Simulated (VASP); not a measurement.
Set up this calculation in VASP 6.6.1, as the native input.

```yaml
Task: single point
Functional: PBE
Potentials_or_basis: VASP PAW PBE potentials, release 64 (Li_sv, Sb)
Cutoff: 750 eV
k_mesh: 8 × 8 × 8
Occupations: gaussian, width 0.05 eV
Spin: no spin polarisation
Dipole_correction: no
Further_INCAR_settings: ALGO = Normal; EDIFF = 1e-06; NBANDS = 17
```

The structure of LiSb3 lies in POSCAR:

```
LiSb3
1.0
    4.6810210000      0.0000000000      0.0000000000
    0.0000000000      4.6810210000      0.0000000000
    0.0000000000      0.0000000000      4.6810210000
Li Sb
1 3
Direct
    0.0000000000      0.0000000000      0.0000000000
    0.5000000000      0.0000000000      0.5000000000
    0.0000000000      0.5000000000      0.5000000000
    0.5000000000      0.5000000000      0.0000000000
```

One way to write it, as run:

INCAR

```
PREC = Accurate
ENCUT = 750
EDIFF = 1E-6
ISMEAR = 0
SIGMA = 0.05
LREAL = F
LASPH = T
NELM = 120
ALGO = Normal
ISIF = 2
LWAVE = F
LCHARG = T
GGA = PE
LELF = T
LVHAR = T
NBANDS = 17
GGA_COMPAT = F
```

KPOINTS

```
Automatic mesh
0
Gamma
  8 8 8
```

Potentials or basis: VASP PAW PBE potentials, release 64 (Li_sv, Sb).

Command:

```bash
$ cat potpaw_PBE.64/Li_sv/POTCAR potpaw_PBE.64/Sb/POTCAR > POTCAR
$ mpirun -np 1 vasp_std > vasp.out
```

It gave:

```
Pressure               : -0.2 GPa
Band gap on the k mesh : zero (bands 9 and 10 overlap by 2.25 eV)
```

Caveat: spin-orbit coupling is left out, which moves the levels of the heavy elements.

It took 94 s on 1 thread of Intel(R) Xeon(R) Processor (Emerald Rapids), on a shared host, peak memory 0.3 GiB.
